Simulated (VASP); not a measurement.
# Cr (P-3m1) in VASP: relaxation of cell and atoms with PBEsol

Aim: the relaxation of cell and atoms of Cr with PBEsol.

Program: VASP 6.6.1. These are calculated values, not measurements. Logs are shortened: lines on timing, memory, paths and dates and some standing lists are left out, and cuts for length are marked.

### 1 The cell of the first run

It takes space group P-3m1 (No. 164, trigonal). Conventional cell: a = 2.457 Å, b = 2.457 Å, c = 15.383 Å, α = 90.00°, β = 90.00°, γ = 120.00°. Cr (site symmetry 3m) has 12 Cr at 2.46 to 2.62 Å within 3.2 Å. Cr (site symmetry 3m) has 12 Cr at 2.46 to 2.62 Å within 3.2 Å. Within 3.2 Å of Cr (site symmetry 3m) lie 12 Cr at 2.46 to 2.62 Å. Within 3.2 Å of Cr (site symmetry -3m) lie 12 Cr at 2.46 to 2.62 Å.

### 2 Relaxation of cell and atoms, PBEsol

INCAR reads:

```
SYSTEM = Cr
PREC = Accurate
ENCUT = 600
EDIFF = 1E-7
ISMEAR = 0
SIGMA = 0.1
LREAL = .FALSE.
LASPH = .TRUE.
NELM = 80
ALGO = Fast
ISIF = 3
LWAVE = .FALSE.
LCHARG = .FALSE.
GGA = PS
IBRION = 2
NSW = 65
EDIFFG = -0.01
```

KPOINTS reads:

```
Automatic mesh
0
G
  21 21 3
  0 0 0
```

POSCAR reads:

```
Cr
1.0
    2.4566663936      0.0000000000      0.0000000000
   -1.2283331968      2.1275355055      0.0000000000
    0.0000000000      0.0000000000     15.3830127324
Cr
7
Direct
    0.0000000000      0.0000000000      0.0000000000
    0.3333333333      0.6666666667      0.1428571429
    0.6666666667      0.3333333333      0.2857142857
    0.0000000000      0.0000000000      0.4285714286
    0.6666666667      0.3333333333      0.5714285714
    0.0000000000      0.0000000000      0.7142857143
    0.3333333333      0.6666666667      0.8571428571
```

Potentials or basis: VASP PAW PBE potentials, release 64 (Cr_pv).

On the command line:

```
$ cat potpaw_PBE.64/Cr_pv/POTCAR > POTCAR
$ mpirun -np 1 vasp_std > vasp.out
```

OUTCAR:

```text
SYSTEM = Cr
   PREC = Accurate
   ENCUT = 600
   EDIFF = 1E-7
   ISMEAR = 0
   LREAL = .FALSE.
   LASPH = .TRUE.
   NELM = 80
   ISIF = 3
   GGA = PS
   IBRION = 2
   NSW = 65
   EDIFFG = -0.01

 ion  position               nearest neighbor table
   1  0.000  0.000  0.000-   2 2.62   7 2.62   2 2.62   7 2.62   2 2.62   7 2.62
   2  0.333  0.667  0.143-   3 2.62   3 2.62   3 2.62   1 2.62   1 2.62   1 2.62
   3  0.667  0.333  0.286-   2 2.62   2 2.62   2 2.62   4 2.62   4 2.62   4 2.62
   4  0.000  0.000  0.429-   5 2.62   5 2.62   5 2.62   3 2.62   3 2.62   3 2.62
   5  0.667  0.333  0.571-   4 2.62   4 2.62   4 2.62   6 2.62   6 2.62   6 2.62
   6  0.000  0.000  0.714-   7 2.62   7 2.62   7 2.62   5 2.62   5 2.62   5 2.62
   7  0.333  0.667  0.857-   6 2.62   6 2.62   6 2.62   1 2.62   1 2.62   1 2.62

  LATTYP: Found a hexagonal cell.
 ALAT       =     2.4566663936
 C/A-ratio  =     6.2617426495

  Lattice vectors:

 A1 = (   2.4566663936,   0.0000000000,   0.0000000000)
 A2 = (  -1.2283331968,   2.1275355055,   0.0000000000)
 A3 = (   0.0000000000,   0.0000000000,  15.3830127324)

Analysis of symmetry for initial positions (statically):
=====================================================================
 Subroutine PRICEL returns:
 Original cell was already a primitive cell.

 Routine SETGRP: Setting up the symmetry group for a
 hexagonal supercell.

 Subroutine GETGRP returns: Found 12 space group operations
 (whereof  6 operations were pure point group operations)
 out of a pool of 24 trial point group operations.

The static configuration has the point symmetry C_3v.
 The point group associated with its full space group is D_3d.

Analysis of symmetry for dynamics (positions and initial velocities):
=====================================================================
 Subroutine PRICEL returns:
 Original cell was already a primitive cell.

 Routine SETGRP: Setting up the symmetry group for a
 hexagonal supercell.

 Subroutine GETGRP returns: Found 12 space group operations
 (whereof  6 operations were pure point group operations)
 out of a pool of 24 trial point group operations.

The dynamic configuration has the point symmetry C_3v.
 The point group associated with its full space group is D_3d.

 Subroutine INISYM returns: Found 12 space group operations
 (whereof  6 operations are pure point group operations),
 and found     1 'primitive' translations

----------------------------------------------------------------------------------------

                                     Primitive cell

  volume of cell :      80.4015

  direct lattice vectors                    reciprocal lattice vectors
     2.456666394  0.000000000  0.000000000     0.407055676  0.235013704  0.000000000
    -1.228333197  2.127535506  0.000000000     0.000000000  0.470027408  0.000000000
     0.000000000  0.000000000 15.383012732     0.000000000  0.000000000  0.065006772

  length of vectors
     2.456666394  2.456666394 15.383012732     0.470027408  0.470027408  0.065006772

  position of ions in fractional coordinates (direct lattice)
     0.000000000  0.000000000  0.000000000
     0.333333333  0.666666667  0.142857143
     0.666666667  0.333333333  0.285714286
     0.000000000  0.000000000  0.428571429
     0.666666667  0.333333333  0.571428571
     0.000000000  0.000000000  0.714285714
     0.333333333  0.666666667  0.857142857

  ion indices of the primitive-cell ions
   primitive index   ion index
                 1           1
                 2           2
                 3           3
                 4           4
                 5           5
                 6           6
                 7           7

----------------------------------------------------------------------------------------

 KPOINTS: Automatic mesh

Automatic generation of k-mesh.
 Grid dimensions read from file:
 generate k-points for:   21   21    3

 Generating k-lattice:

  Cartesian coordinates                     Fractional coordinates (reciprocal lattice)
     0.019383604  0.011191129  0.000000000     0.047619048 -0.000000000  0.000000000
     0.000000000  0.022382258  0.000000000     0.000000000  0.047619048  0.000000000
     0.000000000  0.000000000  0.021668924     0.000000000  0.000000000  0.333333333

  Length of vectors
     0.022382258  0.022382258  0.021668924

  Shift w.r.t. Gamma in fractional coordinates (k-lattice)
     0.000000000  0.000000000  0.000000000

 Subroutine IBZKPT returns following result:
 ===========================================

 Found    133 irreducible k-points:

 Following reciprocal coordinates:
            Coordinates               Weight
  0.000000  0.000000  0.000000      1.000000
  0.047619  0.000000  0.000000      6.000000
  0.095238  0.000000  0.000000      6.000000
  0.142857  0.000000  0.000000      6.000000
  0.190476  0.000000  0.000000      6.000000
  0.238095  0.000000  0.000000      6.000000
[... 16 lines left out ...]
  0.142857  0.095238  0.000000     12.000000
  0.190476  0.095238  0.000000     12.000000
 [... further k-points ...]
   k-points           NKPTS =    133   k-points in BZ     NKDIM =    133   number of bands    NBANDS=     50
   number of dos      NEDOS =    301   number of ions     NIONS =      7
   total plane-waves  NPLWV =  50400
   dimension x,y,z NGX =    20 NGY =   20 NGZ =  126
   dimension x,y,z NGXF=    40 NGYF=   40 NGZF=  252
   ions per type =               7
   NGX,Y,Z   is equivalent  to a cutoff of  13.53, 13.53, 13.62 a.u.
   NGXF,Y,Z  is equivalent  to a cutoff of  27.07, 27.07, 27.23 a.u.
 SYSTEM =  Cr
   PREC   = accura    normal or accurate (medium, high low for compatibility)
   ISTART =      0    job   : 0-new  1-cont  2-samecut
   ICHARG =      2    charge: 1-file 2-atom 10-const
   ISPIN  =      1    spin polarized calculation?
   LNONCOLLINEAR =      F non collinear calculations
   LSORBIT =      F    spin-orbit coupling
   LASPH  =      T    aspherical Exc in radial PAW
   ENCUT  =  600.0 eV  44.10 Ry    6.64 a.u.   4.91  4.91 30.72*2*pi/ulx,y,z
   NELM   =     80;   NELMIN=  2; NELMDL= -5     # of ELM steps
   EDIFF  = 0.1E-06   stopping-criterion for ELM
   LREAL  =      F    real-space projection
   EDIFFG = -.1E-01   stopping-criterion for IOM
   NSW    =     65    number of steps for IOM
   IBRION =      2    ionic relax: 0-MD 1-quasi-New 2-CG
   NFREE  =      1    steps in history (QN), initial steepest desc. (CG)
   ISIF   =      3    stress and relaxation
   ISYM   =      2    0-nonsym 1-usesym 2-fastsym
   POTIM  = 0.5000    time-step for ionic-motion
   TEBEG  =    0.0;   TEEND  =   0.0 temperature during run
   PSTRESS=    0.0 pullay stress
   NELECT =      84.0000    total number of electrons
   NUPDOWN=      -1.0000    fix difference up-down
   EMIN   =  10.00;   EMAX   =-10.00  energy-range for DOS
   EFERMI =   0.00;   METHOD = LEGACY
   ISMEAR =     0;   SIGMA  =   0.10  broadening in eV -4-tet -1-fermi 0-gaus
   EFERMI_NEDOS =   21; number of points for ismear=-14 and -15
   IALGO  =     68    algorithm
   IMIX   =      4    mixing-type and parameters
     AMIX     =   0.40;   BMIX     =  1.00
     AMIX_MAG =   1.60;   BMIX_MAG =  1.00
  volume/ion in A,a.u.               =      11.49        77.51
  Fermi-wavevector in a.u.,A,eV,Ry     =   1.661166  3.139149 37.544918  2.759474
  Thomas-Fermi vector in A             =   2.748277
   LORBIT       =      0    0 simple, 1 ext, 2 COOP (PROOUT), +10 PAW based schemes
   GGA     = PS    functional components
   LHFCALC =     F    Hartree Fock is set to
   AEXX    =    0.0000 exact exchange contribution
   IVDW    =     0    specifies the selected vdW correction
   LEPSILON=     F    determine dielectric tensor
   LRPA    =     F    only Hartree local field effects (RPA)
 conjugate gradient relaxation of ions
 non-spin polarized calculation
 RMM-DIIS sequential band-by-band and
 Gauss-broadening in eV      SIGMA  =   0.10
  energy-cutoff  :      600.00
  volume of cell :       80.40
 maximum number of plane-waves:      2736
   NGX =  9   NGY =  9   NGZ = 61

--------------------------------------- Ionic step        1  -------------------------------------------

 number of electron      84.0000009 magnetization

 Free energy of the ion-electron system (eV)
  ---------------------------------------------------
  ext. energy  EPLUGINS =         0.00000000
  ---------------------------------------------------
  free energy    TOTEN  =       -68.85448747 eV

  energy without entropy =      -68.80139051  energy(sigma->0) =      -68.82793899

------------------------ aborting loop because EDIFF is reached ----------------------------------------

  FORCE on cell =-STRESS in cart. coord.  units (eV):
  Direction    XX          YY          ZZ          XY          YZ          ZX
  --------------------------------------------------------------------------------------
  -------------------------------------------------------------------------------------
  Total        0.3419245      0.3419245     -1.6087395      0.0000000      0.0000000     -0.0000000
  in kB        6.8135963      6.8135963    -32.0576665      0.0000000      0.0000000     -0.0000000
  external PRESSURE =      -6.1434913 kB  Pullay stress =       0.0000000 kB
[... 272 lines left out ...]
  energy  without entropy=      -68.8111349967  energy(sigma->0) =      -68.83834960

--------------------------------------- Ionic step        8  -------------------------------------------

 number of electron      83.9999981 magnetization

 Free energy of the ion-electron system (eV)
  ---------------------------------------------------
  ext. energy  EPLUGINS =         0.00000000
  ---------------------------------------------------
  free energy    TOTEN  =       -68.86558149 eV

  energy without entropy =      -68.81115754  energy(sigma->0) =      -68.83836952

 E-fermi :  10.7639     XC(G=0): -13.8680

 val. band max:       10.7609266143   @ k =  -0.0476   0.3810   0.3333
 cond. band min:      10.7679151134   @ k =   0.0952   0.0476   0.0000
 fundamental gap:      0.0069884991
 Fermi energy:        10.7639325144

 k-point     1 :       0.0000    0.0000    0.0000
  band No.  band energies     occupation
      1     -32.3514      2.00000
      2     -32.3507      2.00000
      3     -32.0862      2.00000
      4     -32.0851      2.00000
      5     -31.7538      2.00000
      6     -31.7362      2.00000
[... 1261 lines left out ...]
     49      11.7620      0.00000
     50      11.9623      0.00000

 [... further k-points ...]

------------------------ aborting loop because EDIFF is reached ----------------------------------------

  FORCE on cell =-STRESS in cart. coord.  units (eV):
  Direction    XX          YY          ZZ          XY          YZ          ZX
  --------------------------------------------------------------------------------------
  -------------------------------------------------------------------------------------
  Total       -0.0018202     -0.0018202     -0.0035606      0.0000000     -0.0000000      0.0000000
  in kB       -0.0363984     -0.0363984     -0.0711995      0.0000000     -0.0000000      0.0000000
  external PRESSURE =      -0.0479988 kB  Pullay stress =       0.0000000 kB
[... 22 lines left out ...]
  FREE ENERGIE OF THE ION-ELECTRON SYSTEM (eV)
  ---------------------------------------------------
  free  energy   TOTEN  =       -68.8655814918 eV

  energy  without entropy=      -68.8111575390  energy(sigma->0) =      -68.83836952

 reached required accuracy - stopping structural energy minimisation
```

It took 1.7 h on 1 thread of Oxide Virtual Turin-like, shared host; peak memory 0.52 GiB.

Results:

| Quantity | Value |
| --- | --- |
| Free energy | -68.8656 eV |
| Relaxed volume | 11.45 Å³/atom |
| Relaxed cell | a = 2.466 Å, b = 2.466 Å, c = 15.218 Å, α = 90.00°, β = 90.00°, γ = 120.00° |
| Space group after relaxing (to 0.1 Å) | P-3m1 (No. 164) |
| Energy gained by relaxing | 1.6 meV/atom |
| Ionic steps | 8 |
| Pressure after relaxing | 0.0 GPa |
| Largest force after relaxing | 0.009 eV/Å |
| Band gap on the k mesh | zero (bands 42 and 43 overlap by 1.03 eV) |

Forces on the atoms (eV/Å):
```
Cr   0.000  0.000  0.004
Cr   0.000  0.000  0.000
Cr   0.000  0.000  0.000
Cr   0.000  0.000 -0.004
Cr   0.000  0.000 -0.009
Cr   0.000  0.000  0.000
Cr   0.000  0.000  0.009
```

The path:
| step | energy change (eV) | largest force (eV/Å) | pressure (GPa) | volume (Å³) |
| --- | --- | --- | --- | --- |
| 1 | 0.0000 | 0.0880 | -0.61 | 80.40 |
| 2 | -0.0102 | 0.0384 | 0.78 | 79.89 |
| 3 | -0.0103 | 0.0390 | 0.76 | 79.90 |
| 4 | -0.0098 | 0.0106 | -1.06 | 80.44 |
| 5 | -0.0110 | 0.0259 | -0.04 | 80.13 |
| 6 | -0.0111 | 0.0139 | -0.01 | 80.12 |
| 7 | -0.0111 | 0.0106 | 0.01 | 80.12 |
| 8 | -0.0111 | 0.0088 | 0.00 | 80.12 |

Final structure:
```
CELL_PARAMETERS angstrom
2.46568 0.00000 0.00000
-1.23284 2.13534 0.00000
0.00000 0.00000 15.21770
ATOMIC_POSITIONS crystal
Cr 0.00000 0.00000 0.00042
Cr 0.33333 0.66667 0.14324
Cr 0.66667 0.33333 0.28533
Cr 0.00000 0.00000 0.42815
Cr 0.66667 0.33333 0.57177
Cr 0.00000 0.00000 0.71429
Cr 0.33333 0.66667 0.85680
```

Caveat: the PAW data sets were made with another functional, which shifts forces and pressure a little; the run has no spin polarisation. Spin polarisation is off, so any magnetic state and its effect on volume and gap are missing.
